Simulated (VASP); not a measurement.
# C in VASP: further runs

The runs below take C through single point, with PBE, r2SCAN.

Program: VASP 6.6.1. These are calculated values, not measurements. Logs are shortened: lines on timing, memory, paths and dates and some standing lists are left out, and cuts for length are marked.

### Step 1. The cell of the first run

The cell holds a slab with vacuum, 2 atoms: a = 2.470 Å, b = 2.470 Å, c = 23.868 Å, α = 90.00°, β = 90.00°, γ = 120.00°.

### Step 2. Single point, PBE

The input, INCAR:

```
SYSTEM = C
PREC     = Accurate       ! precision mode
ENCUT    = 520            ! plane-wave cutoff, eV
EDIFF    = 1E-6           ! SCF threshold, eV
ISMEAR   = 0              ! smearing method
SIGMA    = 0.05           ! smearing width, eV
LREAL    = .False.        ! projectors in reciprocal space
LASPH    = .True.         ! aspherical terms in the spheres
NELM     = 120            ! most SCF steps
ALGO     = Normal         ! electronic algorithm
ISIF     = 2              ! what is computed and relaxed
LWAVE    = .False.        ! write WAVECAR
LCHARG   = .False.        ! write CHGCAR
LDIPOL   = .True.       
IDIPOL   = 3            
DIPOL    = 0.5 0.5 0.420
GGA      = PE             ! functional
NBANDS   = 11             ! bands
GGA_COMPAT= .False.      
NELMDL   = -8
```

The input, KPOINTS:

```
Automatic mesh
0
Gamma
  15 15 1
  0 0 0
```

The input, POSCAR:

```
C
1.0
    2.4699999998      0.0000000000      0.0000000000
   -1.2349999999      2.1390827472      0.0000000000
    0.0000000000      0.0000000000     23.8678999965
C
2
Direct
    0.0000000000      0.0000000000      0.4203942296
    0.6666666667      0.3333333333      0.4203961208
```

Potentials or basis: VASP PAW PBE potentials, release 64 (C).

Started as:

```sh
$ cat potpaw_PBE.64/C/POTCAR > POTCAR
$ mpirun -np 1 vasp_std > vasp.out
```

OUTCAR:

```text
SYSTEM = C
   PREC = Accurate
   ENCUT = 520
   EDIFF = 1E-6
   ISMEAR = 0
   LREAL = .False.
   LASPH = .True.
   NELM = 120
   ISIF = 2
   GGA = PE
   NELMDL = -8

 ion  position               nearest neighbor table
   1  0.000  0.000  0.420-   2 1.43   2 1.43   2 1.43
   2  0.667  0.333  0.420-   1 1.43   1 1.43   1 1.43

  LATTYP: Found a hexagonal cell.
 ALAT       =     2.4699999998
 C/A-ratio  =     9.6631174083

  Lattice vectors:

 A1 = (   2.4699999998,   0.0000000000,   0.0000000000)
 A2 = (  -1.2349999999,   2.1390827472,   0.0000000000)
 A3 = (   0.0000000000,   0.0000000000,  23.8678999965)

Analysis of symmetry for initial positions (statically):
=====================================================================
 Subroutine PRICEL returns:
 Original cell was already a primitive cell.

 Routine SETGRP: Setting up the symmetry group for a
 hexagonal supercell.

 Subroutine GETGRP returns: Found 24 space group operations
 (whereof  6 operations were pure point group operations)
 out of a pool of 24 trial point group operations.

The static configuration has the point symmetry C_3v.
 The point group associated with its full space group is D_6h.

Analysis of symmetry for dynamics (positions and initial velocities):
=====================================================================
 Subroutine PRICEL returns:
 Original cell was already a primitive cell.

 Routine SETGRP: Setting up the symmetry group for a
 hexagonal supercell.

 Subroutine GETGRP returns: Found 24 space group operations
 (whereof  6 operations were pure point group operations)
 out of a pool of 24 trial point group operations.

The dynamic configuration has the point symmetry C_3v.
 The point group associated with its full space group is D_6h.

 Subroutine INISYM returns: Found 24 space group operations
 (whereof  6 operations are pure point group operations),
 and found     1 'primitive' translations

----------------------------------------------------------------------------------------

                                     Primitive cell

  volume of cell :     126.1069

  direct lattice vectors                    reciprocal lattice vectors
     2.470000000  0.000000000  0.000000000     0.404858300  0.233745048  0.000000000
    -1.235000000  2.139082747  0.000000000     0.000000000  0.467490097  0.000000000
     0.000000000  0.000000000 23.867899997     0.000000000  0.000000000  0.041897276

  length of vectors
     2.470000000  2.470000000 23.867899997     0.467490097  0.467490097  0.041897276

  position of ions in fractional coordinates (direct lattice)
     0.000000000  0.000000000  0.420394230
     0.666666667  0.333333333  0.420396121

  ion indices of the primitive-cell ions
   primitive index   ion index
                 1           1
                 2           2

----------------------------------------------------------------------------------------

 KPOINTS: Automatic mesh

Automatic generation of k-mesh.
 Grid dimensions read from file:
 generate k-points for:   15   15    1

 Generating k-lattice:

  Cartesian coordinates                     Fractional coordinates (reciprocal lattice)
     0.026990553  0.015583003  0.000000000     0.066666667  0.000000000  0.000000000
     0.000000000  0.031166006  0.000000000     0.000000000  0.066666667  0.000000000
     0.000000000  0.000000000  0.041897276     0.000000000  0.000000000  1.000000000

  Length of vectors
     0.031166006  0.031166006  0.041897276

  Shift w.r.t. Gamma in fractional coordinates (k-lattice)
     0.000000000  0.000000000  0.000000000

 Subroutine IBZKPT returns following result:
 ===========================================

 Found     27 irreducible k-points:

 Following reciprocal coordinates:
            Coordinates               Weight
  0.000000  0.000000  0.000000      1.000000
  0.066667  0.000000  0.000000      6.000000
  0.133333  0.000000  0.000000      6.000000
  0.200000  0.000000  0.000000      6.000000
  0.266667  0.000000  0.000000      6.000000
  0.333333  0.000000  0.000000      6.000000
[... 16 lines left out ...]
  0.333333  0.200000  0.000000     12.000000
  0.400000  0.200000  0.000000      6.000000
 [... further k-points ...]
   k-points           NKPTS =     27   k-points in BZ     NKDIM =     27   number of bands    NBANDS=     11
   number of dos      NEDOS =    301   number of ions     NIONS =      2
   total plane-waves  NPLWV =  58320
   dimension x,y,z NGX =    18 NGY =   18 NGZ =  180
   dimension x,y,z NGXF=    36 NGYF=   36 NGZF=  360
   ions per type =               2
   NGX,Y,Z   is equivalent  to a cutoff of  12.12, 12.12, 12.54 a.u.
   NGXF,Y,Z  is equivalent  to a cutoff of  24.23, 24.23, 25.07 a.u.
 SYSTEM =  C
   PREC   = accura    normal or accurate (medium, high low for compatibility)
   ISTART =      0    job   : 0-new  1-cont  2-samecut
   ICHARG =      2    charge: 1-file 2-atom 10-const
   ISPIN  =      1    spin polarized calculation?
   LNONCOLLINEAR =      F non collinear calculations
   LSORBIT =      F    spin-orbit coupling
   LASPH  =      T    aspherical Exc in radial PAW
   ENCUT  =  520.0 eV  38.22 Ry    6.18 a.u.   4.59  4.59 44.38*2*pi/ulx,y,z
   NELM   =    120;   NELMIN=  2; NELMDL= -8     # of ELM steps
   EDIFF  = 0.1E-05   stopping-criterion for ELM
   LREAL  =      F    real-space projection
   EDIFFG = 0.1E-04   stopping-criterion for IOM
   NSW    =      0    number of steps for IOM
   IBRION =     -1    ionic relax: 0-MD 1-quasi-New 2-CG
   NFREE  =      0    steps in history (QN), initial steepest desc. (CG)
   ISIF   =      2    stress and relaxation
   ISYM   =      2    0-nonsym 1-usesym 2-fastsym
   POTIM  = 0.5000    time-step for ionic-motion
   TEBEG  =    0.0;   TEEND  =   0.0 temperature during run
   PSTRESS=    0.0 pullay stress
   NELECT =       8.0000    total number of electrons
   NUPDOWN=      -1.0000    fix difference up-down
   EMIN   =  10.00;   EMAX   =-10.00  energy-range for DOS
   EFERMI =   0.00;   METHOD = LEGACY
   ISMEAR =     0;   SIGMA  =   0.05  broadening in eV -4-tet -1-fermi 0-gaus
   EFERMI_NEDOS =   21; number of points for ismear=-14 and -15
   IALGO  =     38    algorithm
   IMIX   =      4    mixing-type and parameters
     AMIX     =   0.40;   BMIX     =  1.00
     AMIX_MAG =   1.60;   BMIX_MAG =  1.00
  volume/ion in A,a.u.               =      63.05       425.51
  Fermi-wavevector in a.u.,A,eV,Ry     =   0.652918  1.233836  5.800188  0.426302
  Thomas-Fermi vector in A             =   1.722992
   LORBIT       =      0    0 simple, 1 ext, 2 COOP (PROOUT), +10 PAW based schemes
   GGA     = PE    functional components
   LHFCALC =     F    Hartree Fock is set to
   AEXX    =    0.0000 exact exchange contribution
   IVDW    =     0    specifies the selected vdW correction
   LEPSILON=     F    determine dielectric tensor
   LRPA    =     F    only Hartree local field effects (RPA)
 non-spin polarized calculation
 Gauss-broadening in eV      SIGMA  =   0.05
  energy-cutoff  :      520.00
  volume of cell :      126.11
 maximum number of plane-waves:      3434
   NGX =  9   NGY =  9   NGZ = 89

 dipolmoment           0.000000      0.000000      0.000007 electrons x Angstroem

 number of electron       7.9999998 magnetization

 dipolmoment           0.000000      0.000000     -0.000176 electrons x Angstroem

 Free energy of the ion-electron system (eV)
  ---------------------------------------------------
  ext. energy  EPLUGINS =         0.00000000
  ---------------------------------------------------
  free energy    TOTEN  =       -18.44860263 eV

  energy without entropy =      -18.44810113  energy(sigma->0) =      -18.44835188

 E-fermi :  -3.0023     XC(G=0):  -1.8235

 val. band max:       -3.0023934075   @ k =   0.3333   0.3333   0.0000
 cond. band min:      -3.0021591030   @ k =   0.3333   0.3333   0.0000
 fundamental gap:      0.0002343046
 Fermi energy:        -3.0022762554

 k-point     1 :       0.0000    0.0000    0.0000
  band No.  band energies     occupation
      1     -22.4856      2.00000
      2     -10.5867      2.00000
      3      -6.0502      2.00000
      4      -6.0502      2.00000
      5       0.2747      0.00000
      6       1.0497      0.00000
      7       1.3321      0.00000
      8       1.9105      0.00000
      9       2.2578      0.00000
     10       3.3544      0.00000
     11       3.8167      0.00000

 k-point     2 :       0.0667    0.0000    0.0000
  band No.  band energies     occupation
      1     -22.3809      2.00000
      2     -10.4618      2.00000
      3      -6.4738      2.00000
      4      -6.2711      2.00000
      5       0.4168      0.00000
      6       1.1938      0.00000
      7       1.4780      0.00000
      8       2.0555      0.00000
      9       2.4026      0.00000
     10       3.4984      0.00000
     11       3.9598      0.00000

 k-point     3 :       0.1333    0.0000    0.0000
  band No.  band energies     occupation
      1     -22.0675      2.00000
      2     -10.0891      2.00000
      3      -7.5988      2.00000
      4      -6.8309      2.00000
      5       0.8429      0.00000
      6       1.6256      0.00000
      7       1.9156      0.00000
      8       2.4901      0.00000
      9       2.8371      0.00000
     10       3.9301      0.00000
     11       4.3882      0.00000
[... 267 lines left out ...]
 k-point    23 :       0.3333    0.2000    0.0000
  band No.  band energies     occupation
      1     -17.5794      2.00000
      2     -14.6332      2.00000
      3     -11.6945      2.00000
      4      -5.1420      2.00000
      5      -0.9749      0.00000
      6       7.1417      0.00000
      7       7.6750      0.00000
      8       7.8320      0.00000
      9       8.4786      0.00000
     10       8.8066      0.00000
     11       9.3402      0.00000

 k-point    24 :       0.4000    0.2000    0.0000
  band No.  band energies     occupation
      1     -16.6606      2.00000
      2     -15.6605      2.00000
      3     -11.8271      2.00000
      4      -4.4974      2.00000
      5      -1.7076      0.00000
      6       7.7490      0.00000
      7       8.3091      0.00000
      8       8.8843      0.00000
      9       9.1139      0.00000
     10      10.1076      0.00000
     11      10.5079      0.00000

 [... further k-points ...]

------------------------ aborting loop because EDIFF is reached ----------------------------------------

 vacuum level on the upper side and lower side of the slab       (xc-potential included)        -0.014        -0.007

  FORCE on cell =-STRESS in cart. coord.  units (eV):
  Direction    XX          YY          ZZ          XY          YZ          ZX
  --------------------------------------------------------------------------------------
  -------------------------------------------------------------------------------------
  Total       -0.1136194     -0.1136194     -0.0105442      0.0000000     -0.0000000     -0.0000000
  in kB       -1.4435246     -1.4435246     -0.1339630      0.0000000     -0.0000000     -0.0000000
  external PRESSURE =      -1.0070041 kB  Pullay stress =       0.0000000 kB

 VOLUME and BASIS-vectors are now :
 -----------------------------------------------------------------------------
  energy-cutoff  :      520.00
  volume of cell :      126.11
      direct lattice vectors                 reciprocal lattice vectors
     2.470000000  0.000000000  0.000000000     0.404858300  0.233745048  0.000000000
    -1.235000000  2.139082747  0.000000000     0.000000000  0.467490097  0.000000000
     0.000000000  0.000000000 23.867899997     0.000000000  0.000000000  0.041897276

 POSITION                                       TOTAL-FORCE (eV/Angst)
 -----------------------------------------------------------------------------------
      0.00000      0.00000     10.03393         0.000000     -0.000000     -0.000000
      1.23500      0.71303     10.03397        -0.000000      0.000000      0.000000
 -----------------------------------------------------------------------------------
    total drift:                               -0.000000     -0.000000     -0.040156

  FREE ENERGIE OF THE ION-ELECTRON SYSTEM (eV)
  ---------------------------------------------------
  free  energy   TOTEN  =       -18.4486026306 eV

  energy  without entropy=      -18.4481011315  energy(sigma->0) =      -18.44835188

 vacuum level on the upper side and lower side of the slab         1.233         1.239
```

Run time: 55 s. Hardware: 1 thread of Intel Xeon 8481C, shared host; peak memory 0.22 GiB.

What came out:

```
Free energy            : -18.4486 eV
Band gap on the k mesh : zero (filled and empty bands touch)
```

### Step 3. Single point, r2SCAN

This run uses another cell than the first one.

The input, POSCAR:

```
C
1.0
    2.4665055680      0.0000000000      0.0000000000
   -1.2332527840      2.1360564810      0.0000000000
    0.0000000000      0.0000000000     20.0000076040
C
2
Direct
    0.0000000000      0.0000000000      0.5000000951
    0.6666666667      0.3333333333      0.4999999049
```

The input, INCAR.step1:

```
PREC     = Accurate       # precision mode
ENCUT    = 580            # plane-wave cutoff, eV
ISMEAR   = 0              # smearing method
SIGMA    = 0.05           # smearing width, eV
LREAL    = F              # projectors in reciprocal space
LASPH    = T              # aspherical terms in the spheres
NELM     = 120            # most SCF steps
LDIPOL   = T            
IDIPOL   = 3            
DIPOL    = 0.5 0.5 0.500
NBANDS   = 11             # bands
GGA      = PE             # functional
ALGO     = Normal         # electronic algorithm
EDIFF    = 1E-5           # SCF threshold, eV
LWAVE    = T              # write WAVECAR
LCHARG   = F              # write CHGCAR
GGA_COMPAT= F            
NELMDL   = -8
```

The input, INCAR.step2:

```
PREC     = Accurate       # precision mode
ENCUT    = 580            # plane-wave cutoff, eV
EDIFF    = 1E-6           # SCF threshold, eV
ISMEAR   = 0              # smearing method
SIGMA    = 0.05           # smearing width, eV
LREAL    = F              # projectors in reciprocal space
LASPH    = T              # aspherical terms in the spheres
NELM     = 120            # most SCF steps
ALGO     = Normal         # electronic algorithm
ISIF     = 2              # what is computed and relaxed
LWAVE    = F              # write WAVECAR
LCHARG   = F              # write CHGCAR
LDIPOL   = T            
IDIPOL   = 3            
DIPOL    = 0.5 0.5 0.500
METAGGA  = R2SCAN         # meta-GGA
LMIXTAU  = T            
NBANDS   = 11             # bands
ISTART   = 1            
GGA_COMPAT= F
```

The input, KPOINTS:

```
regular mesh
0
Gamma
  15 15 1
```

Potentials or basis: VASP PAW PBE potentials, release 64 (C).

Started as:

```sh
$ cat potpaw_PBE.64/C/POTCAR > POTCAR
$ cp INCAR.step1 INCAR
$ mpirun -np 1 vasp_std > vasp.out
$ cp INCAR.step2 INCAR
$ mpirun -np 1 vasp_std > vasp.out
```

Wall time 3.9 min (1 thread of Intel Xeon 8481C, shared host); peak memory 0.25 GiB.

It converged, with:

```
Free energy            : -19.8424 eV
Band gap on the k mesh : zero (filled and empty bands touch)
```

Levels at points of the mesh, in eV from the Fermi level:
```csv
k point,band 2,band 3,band 4,band 5,band 6,band 7
"(0.00, 0.00, 0.00)",-8.06,-3.24,-3.24,3.67,4.40,4.55
```

Caveat: the PAW data sets were made with another functional, which shifts forces and pressure a little.

[end of part 1 of 2]
